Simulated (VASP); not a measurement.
# P (Fd-3m) in VASP: notebook

The runs below take P through single point, with LDA.

Program: VASP 6.6.1. These are calculated values, not measurements. Logs are shortened: lines on timing, memory, paths and dates and some standing lists are left out, and cuts for length are marked.

## 1. The cell of the first run

The structure is cubic, space group Fd-3m (No. 227). Conventional cell: a = 5.376 Å, b = 5.376 Å, c = 5.376 Å, α = 90.00°, β = 90.00°, γ = 90.00°. P (site symmetry -43m) has 4 P at 2.33 Å within 3.1 Å.

This isn't the form of P at room conditions, which is orthorhombic.

## 2. Single point, LDA

Input file INCAR:

```
ALGO = Normal ; EDIFF = 1E-6
ENCUT = 520 ; GGA = CA
ISIF = 2 ; ISMEAR = -1
LASPH = T ; LCHARG = F
LREAL = F ; LWAVE = F
NBANDS = 12 ; NELM = 100
PREC = Accurate ; SIGMA = 0.02
```

Input file KPOINTS:

```
k-points
0
Gamma
  14 14 14
```

Input file POSCAR:

```
P
1.0
    0.0000000000      2.6881069196      2.6881069196
    2.6881069196      0.0000000000      2.6881069196
    2.6881069196      2.6881069196      0.0000000000
P
2
Direct
    1.0000000000      1.0000000000      1.0000000000
    0.2500000000      0.2500000000      0.2500000000
```

Potentials or basis: VASP PAW LDA potentials, release 64 (P).

The run is started by

```bash
> cat potpaw_LDA.64/P/POTCAR > POTCAR
> mpirun -np 1 vasp_std > vasp.out
```

OUTCAR:

```text
EDIFF = 1E-6
   ENCUT = 520
   GGA = CA
   ISIF = 2
   ISMEAR = -1
   LASPH = T
   LREAL = F
   NELM = 100
   PREC = Accurate

 ion  position               nearest neighbor table
   1  0.000  0.000  0.000-   2 2.33   2 2.33   2 2.33   2 2.33
   2  0.250  0.250  0.250-   1 2.33   1 2.33   1 2.33   1 2.33

  LATTYP: Found a face centered cubic cell.
 ALAT       =     5.3762138392

  Lattice vectors:

 A1 = (   0.0000000000,   2.6881069196,   2.6881069196)
 A2 = (   2.6881069196,   0.0000000000,   2.6881069196)
 A3 = (   2.6881069196,   2.6881069196,   0.0000000000)

Analysis of symmetry for initial positions (statically):
=====================================================================
 Subroutine PRICEL returns:
 Original cell was already a primitive cell.

 Routine SETGRP: Setting up the symmetry group for a
 face centered cubic supercell.

 Subroutine GETGRP returns: Found 48 space group operations
 (whereof 24 operations were pure point group operations)
 out of a pool of 48 trial point group operations.

The static configuration has the point symmetry T_d .
 The point group associated with its full space group is O_h .

Analysis of symmetry for dynamics (positions and initial velocities):
=====================================================================
 Subroutine PRICEL returns:
 Original cell was already a primitive cell.

 Routine SETGRP: Setting up the symmetry group for a
 face centered cubic supercell.

 Subroutine GETGRP returns: Found 48 space group operations
 (whereof 24 operations were pure point group operations)
 out of a pool of 48 trial point group operations.

The dynamic configuration has the point symmetry T_d .
 The point group associated with its full space group is O_h .

 Subroutine INISYM returns: Found 48 space group operations
 (whereof 24 operations are pure point group operations),
 and found     1 'primitive' translations

----------------------------------------------------------------------------------------

                                     Primitive cell

  volume of cell :      38.8481

  direct lattice vectors                    reciprocal lattice vectors
     0.000000000  2.688106920  2.688106920    -0.186004506  0.186004506  0.186004506
     2.688106920  0.000000000  2.688106920     0.186004506 -0.186004506  0.186004506
     2.688106920  2.688106920  0.000000000     0.186004506  0.186004506 -0.186004506

  length of vectors
     3.801557263  3.801557263  3.801557263     0.322169255  0.322169255  0.322169255

  position of ions in fractional coordinates (direct lattice)
     0.000000000  0.000000000  0.000000000
     0.250000000  0.250000000  0.250000000

  ion indices of the primitive-cell ions
   primitive index   ion index
                 1           1
                 2           2

----------------------------------------------------------------------------------------

 KPOINTS: k-points

Automatic generation of k-mesh.
 Grid dimensions read from file:
 generate k-points for:   14   14   14

 Generating k-lattice:

  Cartesian coordinates                     Fractional coordinates (reciprocal lattice)
    -0.013286036  0.013286036  0.013286036     0.071428571  0.000000000  0.000000000
     0.013286036 -0.013286036  0.013286036     0.000000000  0.071428571  0.000000000
     0.013286036  0.013286036 -0.013286036     0.000000000  0.000000000  0.071428571

  Length of vectors
     0.023012090  0.023012090  0.023012090

  Shift w.r.t. Gamma in fractional coordinates (k-lattice)
     0.000000000  0.000000000  0.000000000

 Subroutine IBZKPT returns following result:
 ===========================================

 Found    104 irreducible k-points:

 Following reciprocal coordinates:
            Coordinates               Weight
  0.000000  0.000000  0.000000      1.000000
  0.071429  0.000000  0.000000      8.000000
  0.142857  0.000000  0.000000      8.000000
  0.214286  0.000000  0.000000      8.000000
  0.285714  0.000000  0.000000      8.000000
  0.357143  0.000000  0.000000      8.000000
[... 16 lines left out ...]
  0.214286  0.142857  0.000000     24.000000
  0.285714  0.142857  0.000000     24.000000
 [... further k-points ...]
   k-points           NKPTS =    104   k-points in BZ     NKDIM =    104   number of bands    NBANDS=     12
   number of dos      NEDOS =    301   number of ions     NIONS =      2
   total plane-waves  NPLWV =  21952
   dimension x,y,z NGX =    28 NGY =   28 NGZ =   28
   dimension x,y,z NGXF=    56 NGYF=   56 NGZF=   56
   ions per type =               2
   NGX,Y,Z   is equivalent  to a cutoff of  12.24, 12.24, 12.24 a.u.
   NGXF,Y,Z  is equivalent  to a cutoff of  24.49, 24.49, 24.49 a.u.
 SYSTEM =  unknown system
   PREC   = accura    normal or accurate (medium, high low for compatibility)
   ISTART =      0    job   : 0-new  1-cont  2-samecut
   ICHARG =      2    charge: 1-file 2-atom 10-const
   ISPIN  =      1    spin polarized calculation?
   LNONCOLLINEAR =      F non collinear calculations
   LSORBIT =      F    spin-orbit coupling
   LASPH  =      T    aspherical Exc in radial PAW
   ENCUT  =  520.0 eV  38.22 Ry    6.18 a.u.   7.07  7.07  7.07*2*pi/ulx,y,z
   NELM   =    100;   NELMIN=  2; NELMDL= -5     # of ELM steps
   EDIFF  = 0.1E-05   stopping-criterion for ELM
   LREAL  =      F    real-space projection
   EDIFFG = 0.1E-04   stopping-criterion for IOM
   NSW    =      0    number of steps for IOM
   IBRION =     -1    ionic relax: 0-MD 1-quasi-New 2-CG
   NFREE  =      0    steps in history (QN), initial steepest desc. (CG)
   ISIF   =      2    stress and relaxation
   ISYM   =      2    0-nonsym 1-usesym 2-fastsym
   POTIM  = 0.5000    time-step for ionic-motion
   TEBEG  =    0.0;   TEEND  =   0.0 temperature during run
   PSTRESS=    0.0 pullay stress
   NELECT =      10.0000    total number of electrons
   NUPDOWN=      -1.0000    fix difference up-down
   EMIN   =  10.00;   EMAX   =-10.00  energy-range for DOS
   EFERMI =   0.00;   METHOD = LEGACY
   ISMEAR =    -1;   SIGMA  =   0.02  broadening in eV -4-tet -1-fermi 0-gaus
   EFERMI_NEDOS =   21; number of points for ismear=-14 and -15
   IALGO  =     38    algorithm
   IMIX   =      4    mixing-type and parameters
     AMIX     =   0.40;   BMIX     =  1.00
     AMIX_MAG =   1.60;   BMIX_MAG =  1.00
  volume/ion in A,a.u.               =      19.42       131.08
  Fermi-wavevector in a.u.,A,eV,Ry     =   1.041402  1.967964 14.755757  1.084518
  Thomas-Fermi vector in A             =   2.176021
   LORBIT       =      0    0 simple, 1 ext, 2 COOP (PROOUT), +10 PAW based schemes
   GGA     = CA    functional components
   LHFCALC =     F    Hartree Fock is set to
   AEXX    =    0.0000 exact exchange contribution
   IVDW    =     0    specifies the selected vdW correction
   LEPSILON=     F    determine dielectric tensor
   LRPA    =     F    only Hartree local field effects (RPA)
 non-spin polarized calculation
  energy-cutoff  :      520.00
  volume of cell :       38.85
 maximum number of plane-waves:      1059
   NGX = 15   NGY = 15   NGZ = 15

 number of electron      10.0000000 magnetization

 number of electron       9.9999998 magnetization

 Free energy of the ion-electron system (eV)
  ---------------------------------------------------
  ext. energy  EPLUGINS =         0.00000000
  ---------------------------------------------------
  free energy    TOTEN  =       -10.96865995 eV

  energy without entropy =      -10.96672662  energy(sigma->0) =      -10.96769329

 E-fermi :   6.5573     XC(G=0):  -9.9739

 val. band max:        6.5465967075   @ k =   0.2857   0.2857   0.0000
 cond. band min:       6.5636587809   @ k =   0.4286   0.2857   0.1429
 fundamental gap:      0.0170620734
 Fermi energy:         6.5573146030

 k-point     1 :       0.0000    0.0000    0.0000
  band No.  band energies     occupation
      1      -8.9579      2.00000
      2       3.2980      2.00000
      3       3.2980      2.00000
      4       3.2980      2.00000
      5       3.4947      2.00000
      6       6.4795      1.95998
      7       6.4795      1.95998
      8       6.4795      1.95998
      9      12.3894      0.00000
     10      13.2270      0.00000
     11      13.2270      0.00000
     12      16.6947      0.00000

 k-point     2 :       0.0714    0.0000    0.0000
  band No.  band energies     occupation
      1      -8.8964      2.00000
      2       2.1405      2.00000
      3       3.2130      2.00000
      4       3.2130      2.00000
      5       4.3854      2.00000
      6       6.6091      0.13950
      7       6.6091      0.13950
      8       6.6611      0.01108
      9      12.6427      0.00000
     10      13.0434      0.00000
     11      13.0434      0.00000
     12      16.4731      0.00000

 k-point     3 :       0.1429    0.0000    0.0000
  band No.  band energies     occupation
      1      -8.7139      2.00000
      2       0.8385      2.00000
      3       3.0053      2.00000
      4       3.0053      2.00000
      5       4.7639      2.00000
      6       6.9284      0.00000
      7       6.9284      0.00000
      8       7.3856      0.00000
      9      12.7234      0.00000
     10      12.7234      0.00000
     11      13.2735      0.00000
     12      16.0862      0.00000
[... 286 lines left out ...]
 k-point    23 :       0.2143    0.1429    0.0000
  band No.  band energies     occupation
      1      -8.4094      2.00000
      2      -0.1159      2.00000
      3       2.2499      2.00000
      4       2.2645      2.00000
      5       5.8593      2.00000
      6       6.2263      2.00000
      7       8.1092      0.00000
      8       8.2670      0.00000
      9      11.4384      0.00000
     10      13.7329      0.00000
     11      14.2614      0.00000
     12      17.0961      0.00000

 k-point    24 :       0.2857    0.1429    0.0000
  band No.  band energies     occupation
      1      -8.0791      2.00000
      2      -1.1259      2.00000
      3       1.9063      2.00000
      4       2.0446      2.00000
      5       5.8012      2.00000
      6       6.6133      0.11457
      7       8.4745      0.00000
      8       8.8603      0.00000
      9      11.7571      0.00000
     10      13.9080      0.00000
     11      14.7465      0.00000
     12      17.1354      0.00000

 [... further k-points ...]

------------------------ aborting loop because EDIFF is reached ----------------------------------------

  FORCE on cell =-STRESS in cart. coord.  units (eV):
  Direction    XX          YY          ZZ          XY          YZ          ZX
  --------------------------------------------------------------------------------------
  -------------------------------------------------------------------------------------
  Total       -0.2489773     -0.2489773     -0.2489773     -0.0000000      0.0000000     -0.0000000
  in kB      -10.2683533    -10.2683533    -10.2683533     -0.0000000      0.0000000     -0.0000000
  external PRESSURE =     -10.2683533 kB  Pullay stress =       0.0000000 kB

 VOLUME and BASIS-vectors are now :
 -----------------------------------------------------------------------------
  energy-cutoff  :      520.00
  volume of cell :       38.85
      direct lattice vectors                 reciprocal lattice vectors
     0.000000000  2.688106920  2.688106920    -0.186004506  0.186004506  0.186004506
     2.688106920  0.000000000  2.688106920     0.186004506 -0.186004506  0.186004506
     2.688106920  2.688106920  0.000000000     0.186004506  0.186004506 -0.186004506

 POSITION                                       TOTAL-FORCE (eV/Angst)
 -----------------------------------------------------------------------------------
      0.00000      0.00000      0.00000        -0.000000     -0.000000     -0.000000
      1.34405      1.34405      1.34405         0.000000      0.000000      0.000000
 -----------------------------------------------------------------------------------
    total drift:                                0.000000      0.000000     -0.000000

  FREE ENERGIE OF THE ION-ELECTRON SYSTEM (eV)
  ---------------------------------------------------
  free  energy   TOTEN  =       -10.9686599512 eV

  energy  without entropy=      -10.9667266215  energy(sigma->0) =      -10.96769329
```

Run time: 26 s. Hardware: 1 thread of Intel Xeon (Emerald Rapids), shared host; peak memory 0.16 GiB.

Results:

```yaml
Free_energy: -10.9687 eV
Pressure: -1.0 GPa
Band_gap_on_the_k_mesh: zero (bands 5 and 6 overlap by 2.57 eV)
```

(Continued in part 2 of 2.)
